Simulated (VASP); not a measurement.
## CaMg3O4: single point with HSE06

Crystal: CaMg3O4.

```
O Ca Mg
1.0
     8.74919    0.00000    0.00000
     0.00000    8.74919    0.00000
     0.00000    0.00000    8.74919
O Ca Mg
32 8 24
Direct
  0.26068 0.00223 0.99419
  0.24993 0.01040 0.50545
  0.25106 0.49751 0.98859
  0.23958 0.48727 0.51339
  0.73748 0.00086 0.98806
  0.74853 0.00107 0.51313
  0.75053 0.49933 0.99513
  0.76201 0.49871 0.50916
  0.00271 0.26128 0.00312
  0.01087 0.24936 0.49737
  0.00079 0.73799 0.00065
  0.00127 0.74797 0.49878
  0.49790 0.25069 0.01018
  0.48792 0.23869 0.48567
  0.49941 0.75000 0.00148
  0.49905 0.76128 0.49195
  0.00957 0.99828 0.26198
  0.00141 0.99591 0.73915
  0.99029 0.50022 0.25076
  0.99942 0.50184 0.75134
  0.48934 0.99752 0.24775
  0.49741 0.98742 0.74849
  0.51059 0.50265 0.23789
  0.50254 0.51231 0.76051
  0.24703 0.23947 0.24390
  0.23834 0.24743 0.75519
  0.24865 0.75959 0.23508
  0.24749 0.75058 0.76262
  0.75284 0.25991 0.23627
  0.76292 0.25159 0.76343
  0.75128 0.73983 0.23404
  0.75293 0.74853 0.76424
  0.00150 0.99972 0.99802
  0.50106 0.50041 0.49946
  0.24865 0.75320 0.50141
  0.75424 0.24991 0.50017
  0.75173 0.74978 0.50180
  0.24832 0.49774 0.24560
  0.74782 0.99978 0.24789
  0.49835 0.24762 0.75360
  0.00656 0.00230 0.50242
  0.99843 0.49955 0.99662
  0.00002 0.49731 0.50401
  0.49724 0.99703 0.99876
  0.49313 0.99911 0.49944
  0.50222 0.50227 0.99899
  0.24948 0.24962 0.99895
  0.24536 0.24520 0.50060
  0.25195 0.74939 0.99737
  0.75065 0.25580 0.99943
  0.74800 0.74376 0.99768
  0.25112 0.00144 0.24753
  0.24923 0.99921 0.75085
  0.24321 0.49963 0.75474
  0.75030 0.99547 0.75211
  0.75247 0.49979 0.23689
  0.75663 0.50293 0.75760
  0.00299 0.25315 0.24901
  0.00228 0.25294 0.75152
  0.99975 0.74566 0.24623
  0.00052 0.74671 0.75368
  0.49523 0.24544 0.24407
  0.49928 0.75270 0.24023
  0.49956 0.75146 0.76123
```

```
Program             : VASP 6.6.1
Task                : single point
Functional          : HSE06
Potentials or basis : VASP PAW PBE potentials, release 64 (O, Ca_sv, Mg)
Cutoff              : 520 eV
k mesh              : 1 × 1 × 1
Occupations         : fermi-dirac, width 0.05 eV
Spin                : no spin polarisation
```

```
Pressure               : 0.2 GPa
Largest force          : 0.245 eV/Å
Band gap on the k mesh : 6.00 eV
```

Forces on the atoms (eV/Å):
```
O    0.110 -0.009  0.007
O    0.006  0.119 -0.002
O    0.003  0.004 -0.121
O   -0.087 -0.112  0.112
O   -0.095  0.008 -0.118
O   -0.025 -0.002  0.243
O   -0.005 -0.005  0.017
O    0.117 -0.006  0.142
O   -0.014  0.092 -0.003
O    0.116  0.001 -0.010
O    0.003 -0.094  0.017
O   -0.012 -0.006 -0.095
O    0.004  0.003  0.125
O   -0.107 -0.092 -0.118
O   -0.005 -0.004 -0.006
O    0.001  0.136 -0.116
O    0.103 -0.010  0.100
O   -0.007  0.007 -0.102
O   -0.113  0.011 -0.003
O    0.021 -0.010  0.009
O   -0.113  0.010  0.003
O    0.014 -0.112 -0.003
O    0.113  0.007 -0.083
O   -0.005  0.108  0.084
O    0.009 -0.114  0.009
O   -0.111  0.021 -0.007
O   -0.002  0.106 -0.101
O    0.014 -0.017  0.096
O    0.002  0.120 -0.103
O    0.106 -0.009  0.117
O    0.013 -0.115 -0.098
O   -0.013  0.012  0.102
Ca   0.006  0.003 -0.011
Ca   0.010  0.002 -0.002
Ca  -0.008  0.013  0.094
Ca   0.016 -0.007 -0.129
Ca  -0.011 -0.023 -0.029
Ca  -0.012 -0.012 -0.016
Ca  -0.015 -0.002 -0.004
Ca  -0.004 -0.017  0.016
Mg   0.041  0.021  0.027
Mg  -0.017 -0.001 -0.028
Mg  -0.011 -0.009  0.019
Mg  -0.025 -0.020  0.003
Mg  -0.033 -0.009  0.009
Mg   0.012  0.012 -0.002
Mg   0.000 -0.002 -0.004
Mg  -0.043 -0.039  0.004
Mg   0.018 -0.001 -0.025
Mg  -0.002  0.038 -0.004
Mg  -0.017 -0.039 -0.025
Mg   0.022  0.026 -0.005
Mg   0.000  0.005  0.005
Mg  -0.051  0.000  0.049
Mg   0.003 -0.025  0.008
Mg   0.018 -0.004 -0.069
Mg   0.048  0.020  0.046
Mg   0.028  0.026 -0.005
Mg   0.025  0.021  0.000
Mg  -0.001 -0.027 -0.014
Mg   0.002 -0.018  0.022
Mg  -0.030 -0.029 -0.048
Mg  -0.006  0.024 -0.056
Mg  -0.002  0.022  0.081
```

Stress tensor (GPa, compression positive):
```
 0.54  0.28  0.10
 0.28  0.51  0.11
 0.10  0.11 -0.57
```

Levels at points of the mesh, in eV from the valence-band top:
| k point | band 156 | band 157 | band 158 | band 159 | band 160 | band 161 | band 162 | band 163 | band 164 | band 165 |
| --- | --- | --- | --- | --- | --- | --- | --- | --- | --- | --- |
| (0.00, 0.00, 0.00) | -0.34 | -0.30 | -0.09 | -0.03 | 0.00 | 6.00 | 7.19 | 7.37 | 7.45 | 8.16 |

Run time: 26 min on 1 thread of Intel(R) Xeon(R) Platinum 8259CL CPU @ 2.50GHz (Skylake/Cascade Lake) (shared host), peak memory 0.92 GiB.

Caveat: the k points lie up to 0.72 Å⁻¹ apart; the PAW data sets were made with another functional, which shifts forces and pressure a little. A k mesh can miss the band edges.
